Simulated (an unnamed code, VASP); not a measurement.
# Cd3S5 in VASP and in the unnamed code

```
CELL_PARAMETERS angstrom
6.82208 0.00000 0.00000
-3.41104 5.90809 0.00000
0.00000 0.00000 5.44235
ATOMIC_POSITIONS crystal
Cd 0.63320 0.00000 0.50000
Cd 0.00000 0.63320 0.50000
Cd 0.36680 0.36680 0.50000
S 0.33333 0.66667 0.21676
S 0.33333 0.66667 0.78324
S 0.66667 0.33333 0.78324
S 0.66667 0.33333 0.21676
S 0.00000 0.00000 0.50000
```

Alike in both runs: functional PBE; k mesh 3 × 3 × 2; occupations gaussian, width 0.2 eV; no spin polarisation.

The unnamed code relaxed the structure, and its values are those at the end. VASP's run is a single point on that final structure, the one shown.

|  | VASP | unnamed code |
| --- | --- | --- |
| version | VASP 6.6.1 | unnamed code |
| potentials or method | VASP PAW PBE potentials, release 64 (Cd, S) | scalar-relativistic, plane waves, PAW |
| plane-wave cutoff (eV) | 520 | 420 |
| valence electrons in the cell | 66 | 90 |

```csv
,VASP,unnamed code,unnamed code less VASP
gap on the k mesh at the Fermi level (eV),none,none,-
pressure (GPa),0.3,0.0,-0.22
rms of the force components (eV/Å),0.026,0.021,-0.0054
```

A gap of «none» marks a metal or a gap that the smearing closes. VASP's potentials hold 66 valence electrons a cell and the unnamed code's 90, so a difference there can come from the potentials and not from the codes.

The k mesh is coarse, so the values compare programs but aren't converged.

Time and hardware:

- unnamed code: 42 s of wall time on 1 thread of an AMD EPYC 9R45 (Zen 5), started by `dft run input.yaml --threads 1 --pin off --max-ram 2560MiB --backend cpu --events-out ev --progress --plain --runs-dir out`.

Each run was timed once on a host shared with other jobs, which can slow it. The unnamed code's time covers its whole relaxation, of 16 steps. The unnamed code was a development build.
